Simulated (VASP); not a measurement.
TiSi18N24 (a cell with a defect), 43 atoms in the cell. The cell holds a defect, 43 atoms: a = 7.663 Å, b = 7.663 Å, c = 8.778 Å, α = 90.00°, β = 90.00°, γ = 120.00°. 

| Quantity | Value |
| --- | --- |
| Program | VASP 6.6.1 |
| Task | single point |
| Functional | PBE |
| Potentials or basis | VASP PAW PBE potentials, release 64 (Si, N, Ti_sv) |
| Cutoff | 520 eV |
| k mesh | 1 × 1 × 1, shifted |
| Occupations | fermi-dirac, width 0.01 eV |
| Spin | no spin polarisation |
| Dipole correction | no |
| Further INCAR settings | LREAL = Auto; ALGO = Normal; EDIFF = 1e-06; NBANDS = 129; ISYM = -1 |

Potentials or basis: VASP PAW PBE potentials, release 64 (Si, N, Ti_sv).

Run with:

```sh
$ cat potpaw_PBE.64/Si/POTCAR potpaw_PBE.64/N/POTCAR potpaw_PBE.64/Ti_sv/POTCAR > POTCAR
$ mpirun -np 1 vasp_std > vasp.out
```

Hardware: 1 thread of Intel Xeon 8259CL (shared host).

Question: How long does it take, and how much memory?

Answer: Wall time 5.9 min on 1 thread of Intel Xeon 8259CL, on a shared host, peak memory 0.55 GiB. Counts: scf iterations 17, k points 1.
